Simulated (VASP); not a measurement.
The system is SbAu2.

```xyz
3
Lattice="4.6667 0.0000 0.0000 -2.3334 4.0415 0.0000 0.0000 0.0000 3.5160" Properties=species:S:1:pos:R:3 pbc="T T T"
Sb    0.0000    0.0000    0.0000
Au    0.0000    2.6943    1.7580
Au    2.3334    1.3472    1.7580
```

| Item | Value |
| --- | --- |
| Program | VASP 6.6.1 |
| Task | relaxation of cell and atoms |
| Functional | PBE |
| Potentials or basis | VASP PAW PBE potentials, release 64 (Sb, Au) |
| Cutoff | 600 eV |
| k mesh | 6 × 6 × 6 |
| Occupations | gaussian, width 0.1 eV |
| Spin | no spin polarisation |

At the start: pressure -0.0 GPa; volume 22.11 Å³/atom.

How do energy, volume and symmetry change on relaxing?

Over 6 steps the energy falls by 41.0 meV/atom and the volume is 21.08 Å³/atom (-4.6 %); space group P6/mmm (No. 191, to 0.1 Å) before and after.

The path:
```tsv
step	energy change (eV)	largest force (eV/Å)	pressure (GPa)	volume (Å³)
1	0.0000	0.0000	-0.01	66.32
2	-0.0324	0.0000	-0.97	66.28
3	-0.0926	0.0000	-2.96	65.93
4	-0.1112	0.0000	-1.85	64.86
5	-0.1227	0.0000	-0.33	63.58
6	-0.1231	0.0000	0.13	63.23
```

Final structure:
```
Sb Au
1.0
     4.84891    0.00000    0.00000
    -2.42445    4.19928    0.00000
     0.00000    0.00000    3.10539
Sb Au
1 2
Direct
  0.00000 0.00000 0.00000
  0.33333 0.66667 0.50000
  0.66667 0.33333 0.50000
```

Run time: the PBE cell relaxation behind this (3 atoms in its input) took 60 s of wall time on one MPI rank of AMD EPYC 9R45 (Zen 5). Command: `mpirun -np 1 vasp_std > vasp.out`. The host was shared with other jobs.
